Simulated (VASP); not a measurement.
## ZnS: relaxation of cell and atoms with r2SCAN

The system is ZnS.

```
Zn S
1.0
     0.00000    2.70200    2.70200
     2.70200    0.00000    2.70200
     2.70200    2.70200    0.00000
Zn S
1 1
Direct
  0.25000 0.25000 0.25000
  0.00000 0.00000 0.00000
```

| Property | Result |
| --- | --- |
| Program | VASP 6.6.1 |
| Task | relaxation of cell and atoms |
| Functional | r2SCAN |
| Potentials or basis | VASP PAW PBE potentials, release 64 (Zn, S) |
| Cutoff | 550 eV |
| k mesh | 7 × 7 × 7 |
| Occupations | gaussian, width 0.01 eV |
| Spin | no spin polarisation |
| Dipole correction | no |
| Further INCAR settings | ALGO = Normal; EDIFF = 1e-07; IBRION = 2; EDIFFG = -0.01; NSW = 80; ISIF = 3 |

The relaxed volume is 19.55 Å³/atom and the relaxed cell is a = 3.810 Å, b = 3.810 Å, c = 3.810 Å, α = 60.00°, β = 60.00°, γ = 60.00°. The space group after relaxing (to 0.1 Å) is F-43m (No. 216), the energy gained by relaxing is 0.4 meV/atom and the ionic steps are 3. The pressure after relaxing is 0.1 GPa and the band gap on the k mesh is 2.72 eV.

The path:
```tsv
step	energy change (eV)	largest force (eV/Å)	pressure (GPa)	volume (Å³)
1	0.0000	0.0000	-0.60	39.45
2	-0.0008	0.0000	0.22	39.03
3	-0.0008	0.0000	0.07	39.10
```

Final structure:
```yaml
crystal:
  lattice:
    - [0.00000, 2.69398, 2.69398]
    - [2.69398, 0.00000, 2.69398]
    - [2.69398, 2.69398, 0.00000]
  atoms:
    - { symbol: Zn, position: [0.25000, 0.25000, 0.25000] }
    - { symbol: S, position: [0.00000, 0.00000, 0.00000] }
```

Levels at points of the mesh, in eV from the valence-band top:
| k point | band 5 | band 6 | band 7 | band 8 | band 9 | band 10 | band 11 | band 12 | band 13 |
| --- | --- | --- | --- | --- | --- | --- | --- | --- | --- |
| (0.00, 0.00, 0.00) | -5.98 | -5.98 | 0.00 | 0.00 | 0.00 | 2.72 | 6.90 | 6.90 | 6.90 |

Wall time 3.3 min on 1 thread of Intel Xeon 8481C, on a shared host, peak memory 0.18 GiB.

Caveat: the PAW data sets were made with another functional, which shifts forces and pressure a little. r2SCAN opens gaps a little over a GGA but as a rule still falls short of measured ones.
